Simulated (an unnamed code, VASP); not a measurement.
One calculation of Ta4Ge3, two programs

```
Ta Ge
1.0
     5.16625    0.00000    0.00000
    -2.58312    4.47410    0.00000
     0.00000    0.00000    5.09105
Ta Ge
4 3
Direct
  0.00000 0.00000 0.25555
  0.00000 0.00000 0.74445
  0.33333 0.66667 0.50000
  0.66667 0.33333 0.50000
  0.50000 0.00000 0.00000
  0.00000 0.50000 0.00000
  0.50000 0.50000 0.00000
```

Alike in both runs: functional PBE; k mesh 4 × 4 × 3; occupations gaussian, width 0.2 eV; no spin polarisation.

The unnamed code relaxed the structure, and its values are those at the end. VASP's run is a single point on that final structure, the one shown.

|  | VASP | unnamed code |
| --- | --- | --- |
| version | VASP 6.6.1 | unnamed code |
| potentials or method | VASP PAW PBE potentials, release 64 (Ta_pv, Ge_d) | scalar-relativistic, plane waves, PAW |
| plane-wave cutoff (eV) | 500 | 420 |
| valence electrons in the cell | 86 | 94 |

|  | VASP | unnamed code | unnamed code less VASP |
| --- | --- | --- | --- |
| gap on the k mesh at the Fermi level (eV) | none | none | - |
| pressure (GPa) | 0.4 | 0.2 | -0.17 |

A gap of «none» marks a metal or a gap that the smearing closes. VASP's potentials hold 86 valence electrons a cell and the unnamed code's 94, so a difference there can come from the potentials and not from the codes.

The k mesh is coarse, so the values compare programs but aren't converged. Spin-orbit coupling is off throughout.

Cost of the runs:

- unnamed code: 16 s of wall time on 1 thread of an Intel Xeon at 2.7 GHz, started by `dft run input.yaml --threads 1 --pin off --max-ram 2560MiB --backend cpu --events-out ev --progress --plain --runs-dir out`.

Each run was timed once on a host shared with other jobs, which can slow it. The unnamed code's time covers its whole relaxation, of 4 steps. The unnamed code was a development build. These times show the scale of the cost.
